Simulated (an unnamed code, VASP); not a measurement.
KF: VASP beside the unnamed code

```
K F
1.0
     4.69625    0.00000    0.00000
    -2.34812    3.88413    0.00000
     0.00000    0.00000    5.27130
K F
2 2
Direct
  0.32923 0.65846 0.93750
  0.67077 0.34154 0.43750
  0.33041 0.66081 0.43750
  0.66959 0.33919 0.93750
```

Change from the starting cell: uniaxial_x strain +4.7%.

Alike in both runs: task single point; functional r2SCAN; k mesh 6 × 6 × 6; no spin polarisation.

|  | VASP | unnamed code |
| --- | --- | --- |
| version | VASP 6.6.1 | unnamed code |
| potentials or method | VASP PAW PBE potentials, release 64 (K_sv, F) | plane waves, PAW |
| plane-wave cutoff (eV) | 520 | 500 |
| occupations | gaussian, width 0.01 eV | fixed |
| valence electrons in the cell | 32 | 32 |

```csv
,VASP,unnamed code,unnamed code less VASP
gap on the k mesh at the Fermi level (eV),5.80,5.81,+0.006
pressure (GPa),-1.1,-1.0,+0.04
"traceless stress, the component that is largest in VASP (GPa)",0.55,0.52,-0.029
```

VASP's potentials were made for PBE, not for r2SCAN.

Cost of the runs:

|  | VASP | unnamed code |
| --- | --- | --- |
| wall time | not given | 8.8 s |
| run on | 1 core | 4 threads |
| processor | Intel Xeon Platinum 8488C (Sapphire Rapids) | Arm Neoverse N1 |
| launch command | `mpirun -np 1 vasp_std > vasp.out` | `dft run input.yaml --threads 4 --pin off --max-ram 3686MiB --backend cpu --events-out ev --progress --plain --runs-dir out` |

Each time is that of a single run on a shared host, so it is rough. A run may also have computed things that aren't shown. The unnamed code was a development build.
